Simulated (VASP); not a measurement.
Here is a VASP 6.6.1 calculation.

The input POSCAR:

```
In2O3
1.0
   -5.0585000000      5.0585000000      5.0585000000
    5.0585000000     -5.0585000000      5.0585000000
    5.0585000000      5.0585000000     -5.0585000000
In O
16 24
Direct
    0.5000000000      0.5000000000      0.5000000000
    0.5000000000      0.0000000000      0.0000000000
    0.0000000000      0.5000000000      0.0000000000
    0.0000000000      0.0000000000      0.5000000000
    0.2500000000      0.7163000000      0.4663000000
    0.7500000000      0.7837000000      0.0337000000
    0.4663000000      0.2500000000      0.7163000000
    0.0337000000      0.7500000000      0.7837000000
    0.7163000000      0.4663000000      0.2500000000
    0.7837000000      0.0337000000      0.7500000000
    0.7500000000      0.2837000000      0.5337000000
    0.2500000000      0.2163000000      0.9663000000
    0.5337000000      0.7500000000      0.2837000000
    0.9663000000      0.2500000000      0.2163000000
    0.2837000000      0.5337000000      0.7500000000
    0.2163000000      0.9663000000      0.2500000000
    0.5354000000      0.7708000000      0.5470000000
    0.7238000000      0.9884000000      0.9530000000
    0.9646000000      0.5116000000      0.2354000000
    0.7762000000      0.7292000000      0.2646000000
    0.5470000000      0.5354000000      0.7708000000
    0.9530000000      0.7238000000      0.9884000000
    0.2354000000      0.9646000000      0.5116000000
    0.2646000000      0.7762000000      0.7292000000
    0.7708000000      0.5470000000      0.5354000000
    0.9884000000      0.9530000000      0.7238000000
    0.5116000000      0.2354000000      0.9646000000
    0.7292000000      0.2646000000      0.7762000000
    0.4646000000      0.2292000000      0.4530000000
    0.2762000000      0.0116000000      0.0470000000
    0.0354000000      0.4884000000      0.7646000000
    0.2238000000      0.2708000000      0.7354000000
    0.4530000000      0.4646000000      0.2292000000
    0.0470000000      0.2762000000      0.0116000000
    0.7646000000      0.0354000000      0.4884000000
    0.7354000000      0.2238000000      0.2708000000
    0.2292000000      0.4530000000      0.4646000000
    0.0116000000      0.0470000000      0.2762000000
    0.4884000000      0.7646000000      0.0354000000
    0.2708000000      0.7354000000      0.2238000000
```

INCAR.step1

```
  PREC = Accurate
  ENCUT = 520
  ISMEAR = 0
  SIGMA = 0.03
  LREAL = Auto
  LASPH = True
  NELM = 80
  NBANDS = 202
  GGA = PE
  ALGO = Normal
  EDIFF = 1E-4
  LWAVE = True
  LCHARG = False
  LUSENCCL = False
```

File INCAR.step2:

```
  PREC = Accurate
  ENCUT = 520
  EDIFF = 1E-6
  ISMEAR = 0
  SIGMA = 0.03
  LREAL = Auto
  LASPH = True
  NELM = 80
  ALGO = Normal
  ISIF = 2
  LWAVE = False
  LCHARG = True
  METAGGA = R2SCAN
  LMIXTAU = True
  LELF = True
  LVHAR = True
  NBANDS = 202
  ISTART = 1
  LUSENCCL = False
```

Contents of KPOINTS:

```
Automatic mesh
0
Gamma
  4 4 4
```

Potentials or basis: VASP PAW PBE potentials, release 64 (In_d, O).

Command:

```bash
$ cat potpaw_PBE.64/In_d/POTCAR potpaw_PBE.64/O/POTCAR > POTCAR
$ cp INCAR.step1 INCAR
$ mpirun -np 1 vasp_std > vasp.out
$ cp INCAR.step2 INCAR
$ mpirun -np 1 vasp_std > vasp.out
```

Estimate the largest force.

0.362 eV/Å.

Predict the pressure.

2.9 GPa.

Predict the band gap on the k mesh.

1.72 eV.

Forces on the atoms (eV/Å):
```
In   0.000  0.000  0.000
In   0.000  0.000  0.000
In   0.000  0.000  0.000
In   0.000  0.000  0.000
In   0.031  0.000  0.000
In  -0.031  0.000  0.000
In   0.000  0.031  0.000
In   0.000 -0.031  0.000
In   0.000  0.000  0.031
In   0.000  0.000 -0.031
In  -0.031  0.000  0.000
In   0.031  0.000  0.000
In   0.000 -0.031  0.000
In   0.000  0.031  0.000
In   0.000  0.000 -0.031
In   0.000  0.000  0.031
O    0.078 -0.207  0.287
O   -0.078  0.207  0.287
O    0.078  0.207 -0.287
O   -0.078 -0.207 -0.287
O    0.287  0.078 -0.207
O    0.287 -0.078  0.207
O   -0.287  0.078  0.207
O   -0.287 -0.078 -0.207
O   -0.207  0.287  0.078
O    0.207  0.287 -0.078
O    0.207 -0.287  0.078
O   -0.207 -0.287 -0.078
O   -0.078  0.207 -0.287
O    0.078 -0.207 -0.287
O   -0.078 -0.207  0.287
O    0.078  0.207  0.287
O   -0.287 -0.078  0.207
O   -0.287  0.078 -0.207
O    0.287 -0.078 -0.207
O    0.287  0.078  0.207
O    0.207 -0.287 -0.078
O   -0.207 -0.287  0.078
O   -0.207  0.287 -0.078
O    0.207  0.287  0.078
```

Caveat: the PAW data sets were made with another functional, which shifts forces and pressure a little; spin-orbit coupling is left out, which moves the levels of the heavy elements. r2SCAN opens gaps a little over a GGA but as a rule still falls short of measured ones.

Time and hardware: the r2SCAN single point behind this (40 atoms in its input) needed 7.2 min of wall time on one NVIDIA H100 GPU, with one MPI rank of AMD EPYC 7R13 (Zen 3). The host and GPU were shared with other jobs.
